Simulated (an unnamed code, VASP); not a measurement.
## MnAl2O4: VASP beside the unnamed code

```xyz
14
Lattice="0.0000 4.0829 4.0829 4.0829 0.0000 4.0829 4.0829 4.0829 0.0000" Properties=species:S:1:pos:R:3 pbc="T T T"
Mn    6.1244    6.1244    6.1244
Mn    4.0829    4.0829    4.0829
Al    3.0622    3.0622    1.0207
Al    1.0207    3.0622    3.0622
Al    1.0207    1.0207    1.0207
Al    3.0622    1.0207    3.0622
O     7.2773    7.2773    7.2773
O     5.2358    2.9301    5.2358
O     7.2773    4.9715    4.9715
O     4.9715    4.9715    7.2773
O     2.9301    2.9301    2.9301
O     4.9715    7.2773    4.9715
O     5.2358    5.2358    2.9301
O     2.9301    5.2358    5.2358
```

Alike in both runs: functional r2SCAN; dispersion D3(BJ); k mesh 3 × 3 × 3; occupations gaussian, width 0.1 eV; collinear spin.

The unnamed code relaxed the structure, and its values are those at the end. VASP's run is a single point on that final structure, the one shown.

|  | VASP | unnamed code |
| --- | --- | --- |
| version | VASP 6.6.1 | unnamed code |
| potentials or method | VASP PAW PBE potentials, release 64 (Mn_pv, Al, O), cutoff 660 eV | plane waves |
| valence electrons in the cell | 86 | 90 |

```tsv
	VASP	unnamed code	unnamed code less VASP
pressure (GPa)	-0.1	0.0	+0.14
rms of the force components (eV/Å)	0.034	0.000	-0.0339
net moment per atom (μB)	0.71	0.71	0.000
size of the moment on the site where the two differ most (μB)	4.45	3.96	-0.497
```

VASP's potentials were made for PBE, not for r2SCAN. Site moments also hang on the region over which each program counts them. VASP's potentials hold 86 valence electrons a cell and the unnamed code's 90, so a difference there can come from the potentials and not from the codes. The unnamed code's warnings: dispersion damping borrowed, force scf threshold loose, stress scf threshold loose.

The k mesh is coarse, so the values compare programs but aren't converged.
